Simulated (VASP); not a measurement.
Wanted: the native input for a VASP 6.6.1 run.

```yaml
Task: electric field gradients
Functional: PBE
Potentials_or_basis: VASP PAW PBE potentials, release 64 (C)
Cutoff: 520 eV
k_mesh: 13 × 13 × 13
Occupations: fermi-dirac, width 0.05 eV
Spin: no spin polarisation
Dipole_correction: no
Further_INCAR_settings: ALGO = Normal; EDIFF = 1e-08; NBANDS = 11
```

The structure of C lies in POSCAR:

```
C
1.0
    0.0000000000      1.7677686436      1.7677686436
    1.7677686436      0.0000000000      1.7677686436
    1.7677686436      1.7677686436      0.0000000000
C
2
Direct
    0.0000000000      0.0000000000      0.0000000000
    0.2500000000      0.2500000000      0.2500000000
```

These files were run (other wordings do the same):

INCAR

```
SYSTEM = C
ALGO = Normal
EDIFF = 1E-8
ENCUT = 520
GGA = PE
GGA_COMPAT = .False.
ISIF = 2
ISMEAR = -1
LASPH = .True.
LCHARG = .False.
LEFG = .True.
LREAL = .False.
LWAVE = .False.
NBANDS = 11
NELM = 120
PREC = Accurate
SIGMA = 0.05
```

KPOINTS

```
k-points
0
Gamma
  13 13 13
  0 0 0
```

Potentials or basis: VASP PAW PBE potentials, release 64 (C).

Command:

```bash
$ cat potpaw_PBE.64/C/POTCAR > POTCAR
$ mpirun -np 1 vasp_std > vasp.out
```

It gave:

| Property | Result |
| --- | --- |
| Pressure | 14.7 GPa |
| Band gap on the k mesh | 4.20 eV (least direct gap 5.66 eV) |
| Largest electric field gradient by atom | under 0.05 V/Å² on every atom |

Caveat: the cell stands under pressure; an odd mesh through Γ misses points on the zone boundary, where band edges can lie.

Run time: 8.2 s on 1 thread of Intel(R) Xeon(R) Processor (Emerald Rapids), with other jobs on the host, peak memory 0.12 GiB.
